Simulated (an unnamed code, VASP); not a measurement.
**As: VASP beside the unnamed code**

Contents of INCAR:

```
ALGO = Normal ; EDIFF = 1E-6
EDIFFG = -0.04 ; ENCUT = 600
GGA = PE ; IBRION = 2
ISIF = 3 ; ISMEAR = 0
LASPH = T ; LCHARG = F
LREAL = F ; LWAVE = F
NELM = 60 ; NSW = 90
PREC = Accurate ; SIGMA = 0.1
```

File KPOINTS:

```
k-points
0
Gamma
  4 4 4
```

The input POSCAR:

```
As
1.0
    5.3033822514     -3.7483001533      0.0000000000
    5.3033822514      3.7483001533      0.0000000000
   -2.1882141112      0.0000000000      4.4275057156
As
8
Direct
    0.8260000000      0.8260000000      0.1740000000
    0.1740000000      0.1740000000      0.8260000000
    0.2480000000      0.2480000000      0.1860000000
    0.7520000000      0.7520000000      0.8140000000
    0.7691000000      0.3029000000      0.1810000000
    0.6971000000      0.2309000000      0.8190000000
    0.2309000000      0.6971000000      0.8190000000
    0.3029000000      0.7691000000      0.1810000000
```

Input for the unnamed code:

```yaml
crystal:
  lattice:
    - [5.3033822514, -3.7483001533, 0.0]
    - [5.3033822514, 3.7483001533, 0.0]
    - [-2.1882141112, 0.0, 4.4275057156]
  atoms:
    - { symbol: As, position: [0.826, 0.826, 0.174] }
    - { symbol: As, position: [0.174, 0.174, 0.826] }
    - { symbol: As, position: [0.248, 0.248, 0.186] }
    - { symbol: As, position: [0.752, 0.752, 0.814] }
    - { symbol: As, position: [0.7691, 0.3029, 0.181] }
    - { symbol: As, position: [0.6971, 0.2309, 0.819] }
    - { symbol: As, position: [0.2309, 0.6971, 0.819] }
    - { symbol: As, position: [0.3029, 0.7691, 0.181] }
basis:
  ecutwfc: 420
kpoints:
  mp_grid: { grid: [4, 4, 4] }
hamiltonian:
  xc: pbe
scf:
  occupations: { method: gaussian, width: 0.1 }
  lower_state_search: "off"
output:
  forces: true
  stress: true
  eigenvalues: true
relax:
  adjacent_minimum: "off"
  f_tol: 0.04
  max_steps: 70
  cell: { stress_tol: 0.4 }
```

Alike in both runs: task relaxation of cell and atoms; functional PBE; k mesh 4 × 4 × 4; occupations gaussian, width 0.1 eV; no spin polarisation.

|  | VASP | unnamed code |
| --- | --- | --- |
| version | VASP 6.6.1 | unnamed code |
| potentials or method | VASP PAW PBE potentials, release 64 (As), cutoff 600 eV | scalar-relativistic, plane waves, PAW |
| valence electrons in the cell | 40 | 120 |

The unnamed code gave:

* relaxed volume (Å³/atom): 22.49
* relaxed cell length with the largest relative difference (Å): 5.646

**Question.** Estimate VASP's values.

**Answer.** Relaxed volume (Å³/atom): 43.82; relaxed cell length with the largest relative difference (Å): 8.621.

One of these differences is far larger than is usual between the two programs; its cause wasn't traced. VASP's potentials hold 40 valence electrons a cell and the unnamed code's 120, so a difference there can come from the potentials and not from the codes.

Noted on VASP's run: the volume moved by over 15 %.
